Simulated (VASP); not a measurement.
# B3F (Fm-3m) in VASP: further runs, part 2 of 2

VASP 6.6.1.

### 3 Single point, PBE

This run uses another cell than the first one, of 7.49 Å³/atom.

Input file INCAR:

```
PREC     = Accurate       # precision mode
ENCUT    = 600            # plane-wave cutoff, eV
EDIFF    = 1E-6           # SCF threshold, eV
ISMEAR   = 0              # smearing method
SIGMA    = 0.1            # smearing width, eV
LREAL    = False          # projectors in reciprocal space
LASPH    = True           # aspherical terms in the spheres
NELM     = 120            # most SCF steps
ALGO     = Normal         # electronic algorithm
ISIF     = 2              # what is computed and relaxed
LWAVE    = False          # write WAVECAR
LCHARG   = False          # write CHGCAR
GGA      = PE             # functional
NBANDS   = 16             # bands
GGA_COMPAT= False
```

Input file KPOINTS:

```
regular mesh
0
Gamma
  6 6 6
```

Input file POSCAR:

```
B3F
1.0
    0.0000000000      2.4646947292      2.4646947292
    2.4646947292      0.0000000000      2.4646947292
    2.4646947292      2.4646947292      0.0000000000
B F
3 1
Direct
    0.5000000000      0.5000000000      0.5000000000
    0.2500000000      0.2500000000      0.2500000000
    0.7500000000      0.7500000000      0.7500000000
    0.0000000000      0.0000000000      0.0000000000
```

Potentials or basis: VASP PAW PBE potentials, release 64 (B, F).

Started as:

```sh
$ cat potpaw_PBE.64/B/POTCAR potpaw_PBE.64/F/POTCAR > POTCAR
$ mpirun -np 1 vasp_std > vasp.out
```

OUTCAR:

```text
PREC = Accurate
   ENCUT = 600
   EDIFF = 1E-6
   ISMEAR = 0
   LREAL = False
   LASPH = True
   NELM = 120
   ISIF = 2
   GGA = PE

 ion  position               nearest neighbor table
   1  0.500  0.500  0.500-   2 2.13   3 2.13   2 2.13   2 2.13   2 2.13   3 2.13   3 2.13   3 2.13

   2  0.250  0.250  0.250-   1 2.13   1 2.13   1 2.13   1 2.13
   3  0.750  0.750  0.750-   1 2.13   1 2.13   1 2.13   1 2.13
   4  0.000  0.000  0.000-

  LATTYP: Found a face centered cubic cell.
 ALAT       =     4.9293894584

  Lattice vectors:

 A1 = (   0.0000000000,   2.4646947292,   2.4646947292)
 A2 = (   2.4646947292,   0.0000000000,   2.4646947292)
 A3 = (   2.4646947292,   2.4646947292,   0.0000000000)

Analysis of symmetry for initial positions (statically):
=====================================================================
 Subroutine PRICEL returns:
 Original cell was already a primitive cell.

 Routine SETGRP: Setting up the symmetry group for a
 face centered cubic supercell.
[... 161 lines left out ...]

 E-fermi :   5.5576     XC(G=0): -12.0696

 val. band max:        5.5260785496   @ k =  -0.1667   0.1667   0.0000
 cond. band min:       5.5995356066   @ k =   0.0000   0.0000   0.0000
 fundamental gap:      0.0734570570
 Fermi energy:         5.5575835496

 k-point     1 :       0.0000    0.0000    0.0000
  band No.  band energies     occupation
      1     -18.3497      2.00000
      2      -5.0327      2.00000
      3       0.3489      2.00000
      4       0.3489      2.00000
      5       0.3489      2.00000
      6       5.5995      0.55299
[... 281 lines left out ...]
      3      -3.0526      2.00000
      4      -2.8808      2.00000
      5       0.8335      2.00000
      6       3.8812      2.00000
[... 8 lines left out ...]
     15      16.5861      0.00000
     16      16.6716      0.00000

------------------------ aborting loop because EDIFF is reached ----------------------------------------

  FORCE on cell =-STRESS in cart. coord.  units (eV):
  Direction    XX          YY          ZZ          XY          YZ          ZX
  --------------------------------------------------------------------------------------
  -------------------------------------------------------------------------------------
  Total       -0.0549392     -0.0549392     -0.0549392      0.0000000      0.0000000      0.0000000
  in kB       -2.9394999     -2.9394999     -2.9394999      0.0000000      0.0000000      0.0000000
  external PRESSURE =      -2.9394999 kB  Pullay stress =       0.0000000 kB

 VOLUME and BASIS-vectors are now :
 -----------------------------------------------------------------------------
  energy-cutoff  :      600.00
  volume of cell :       29.94
      direct lattice vectors                 reciprocal lattice vectors
     0.000000000  2.464694729  2.464694729    -0.202864880  0.202864880  0.202864880
     2.464694729  0.000000000  2.464694729     0.202864880 -0.202864880  0.202864880
     2.464694729  2.464694729  0.000000000     0.202864880  0.202864880 -0.202864880

 POSITION                                       TOTAL-FORCE (eV/Angst)
 -----------------------------------------------------------------------------------
      2.46469      2.46469      2.46469        -0.000000      0.000000      0.000000
      1.23235      1.23235      1.23235        -0.000000     -0.000000     -0.000000
      3.69704      3.69704      3.69704         0.000000      0.000000      0.000000
      0.00000      0.00000      0.00000        -0.000000      0.000000      0.000000
 -----------------------------------------------------------------------------------
    total drift:                               -0.000000     -0.000000      0.000000

  FREE ENERGIE OF THE ION-ELECTRON SYSTEM (eV)
  ---------------------------------------------------
  free  energy   TOTEN  =       -15.9439979372 eV

  energy  without entropy=      -15.9320470561  energy(sigma->0) =      -15.93802250
```

OSZICAR:

```text
N       E                     dE             d eps       ncg     rms          rms(c)
DAV:   1     0.374950259652E+02    0.37495E+02   -0.82947E+03   512   0.105E+03
DAV:   2    -0.154151390085E+02   -0.52910E+02   -0.46982E+02   744   0.184E+02
DAV:   3    -0.166310117846E+02   -0.12159E+01   -0.12103E+01   528   0.250E+01
DAV:   4    -0.166320883308E+02   -0.10765E-02   -0.10765E-02   600   0.947E-01
DAV:   5    -0.166320897218E+02   -0.13910E-05   -0.13910E-05   520   0.313E-02    0.609E+00
DAV:   6    -0.160532958867E+02    0.57879E+00   -0.23036E+00   512   0.180E+01    0.312E+00
DAV:   7    -0.159399720664E+02    0.11332E+00   -0.36317E-01   544   0.697E+00    0.105E+00
DAV:   8    -0.159421470929E+02   -0.21750E-02   -0.33476E-02   520   0.189E+00    0.522E-01
DAV:   9    -0.159440287049E+02   -0.18816E-02   -0.33129E-03   552   0.549E-01    0.991E-02
DAV:  10    -0.159439948387E+02    0.33866E-04   -0.17703E-04   536   0.176E-01    0.279E-02
DAV:  11    -0.159439993923E+02   -0.45536E-05   -0.23865E-05   544   0.607E-02    0.121E-02
DAV:  12    -0.159439978796E+02    0.15127E-05   -0.27579E-06   464   0.236E-02    0.942E-04
DAV:  13    -0.159439979372E+02   -0.57534E-07   -0.58179E-07   256   0.620E-03
   1 F= -.15943998E+02 E0= -.15938022E+02  d E =-.119509E-01
```

Run time: 8.9 s. Hardware: 1 thread of Intel Xeon 8481C, shared host; peak memory 0.15 GiB.

Results:

| Item | Value |
| --- | --- |
| Free energy | -15.9440 eV |
| Pressure | -0.3 GPa |
| Band gap on the k mesh | zero (bands 8 and 9 overlap by 0.66 eV) |

Levels at points of the mesh, in eV from the Fermi level:
```tsv
k point	band 5	band 6	band 7	band 8	band 9	band 10	band 11	band 12
(0.00, 0.00, 0.00)	-5.21	0.04	0.04	0.04	1.47	1.47	1.47	2.47
(0.50, 0.00, 0.00)	-5.72	-1.78	-1.44	-1.44	2.04	4.08	4.08	5.45
(0.50, 0.50, 0.00)	-7.04	-2.70	-0.63	0.21	0.21	5.67	7.05	7.05
```

Caveat: the k points lie up to 0.37 Å⁻¹ apart, too coarse for converged energies and pressures of a metal.

### 4 Relaxation of cell and atoms, PBE

This run uses another cell than the first one, of 7.49 Å³/atom.

Input file INCAR:

```
  ALGO = Normal
  EDIFF = 1E-7
  EDIFFG = -0.01
  ENCUT = 600
  GGA = PE
  GGA_COMPAT = False
  IBRION = 2
  ISIF = 3
  ISMEAR = 0
  LASPH = True
  LCHARG = False
  LREAL = False
  LWAVE = False
  NELM = 120
  NELMIN = 4
  NSW = 100
  PREC = Accurate
  SIGMA = 0.1
```

Input file KPOINTS:

```
k-points
0
Gamma
  16 16 16
```

POSCAR is that of step 3.

Started as:

```sh
$ cat potpaw_PBE.64/B/POTCAR potpaw_PBE.64/F/POTCAR > POTCAR
$ mpirun -np 1 vasp_std > vasp.out
```

Run time: 44 s. Hardware: 1 thread of Intel Xeon 8481C, shared host; peak memory 0.19 GiB.

It converged, with:

```
Free energy                           : -15.9694 eV
Relaxed volume                        : 7.50 Å³/atom
Relaxed cell                          : a = 3.488 Å, b = 3.488 Å, c = 3.488 Å, α = 60.00°, β = 60.00°, γ = 60.00°
Space group after relaxing (to 0.1 Å) : Fm-3m (No. 225)
Energy gained by relaxing             : 0.0 meV/atom
Ionic steps                           : 2
Pressure after relaxing               : 0.0 GPa
Band gap on the k mesh                : zero (bands 8 and 9 overlap by 0.86 eV)
```

Final structure:
```
CELL_PARAMETERS angstrom
0.00000 2.46604 2.46604
2.46604 0.00000 2.46604
2.46604 2.46604 0.00000
ATOMIC_POSITIONS crystal
B 0.50000 0.50000 0.50000
B 0.25000 0.25000 0.25000
B 0.75000 0.75000 0.75000
F 0.00000 0.00000 0.00000
```

Levels at points of the mesh, in eV from the Fermi level:
| k point | band 4 | band 5 | band 6 | band 7 | band 8 | band 9 | band 10 | band 11 | band 12 |
| --- | --- | --- | --- | --- | --- | --- | --- | --- | --- |
| (0.00, 0.00, 0.00) | -5.19 | -5.19 | 0.03 | 0.03 | 0.03 | 1.45 | 1.45 | 1.45 | 2.45 |
| (0.50, 0.00, 0.00) | -5.70 | -5.70 | -1.78 | -1.45 | -1.45 | 2.02 | 4.07 | 4.07 | 5.43 |
| (0.50, 0.50, 0.00) | -7.40 | -7.05 | -2.71 | -0.62 | 0.21 | 0.21 | 5.64 | 7.02 | 7.02 |

### 5 Overview

```csv
task,cell,k mesh,gap on the mesh (eV),pressure (GPa)
relaxation of cell and atoms,"relaxed from a = 3.647 Å, angles 60.0°, 4 atoms",6 × 6 × 6,none,-0.7
single point,"a = 3.486 Å, angles 60.0°, 4 atoms",6 × 6 × 6,none,-0.3
relaxation of cell and atoms,"relaxed from a = 3.486 Å, angles 60.0°, 4 atoms",16 × 16 × 16,none,0.0
```

Alike in all rows: level PBE; potentials or basis VASP PAW PBE potentials, release 64 (B, F); no spin polarisation; cutoff (eV) 600; smearing gaussian 0.1 eV.

Caveats: some runs use coarse meshes.

Absolute energies hang on the potentials; compare differences alone.

The gap in the log of VASP goes by the Fermi energy; the results here count the filled bands.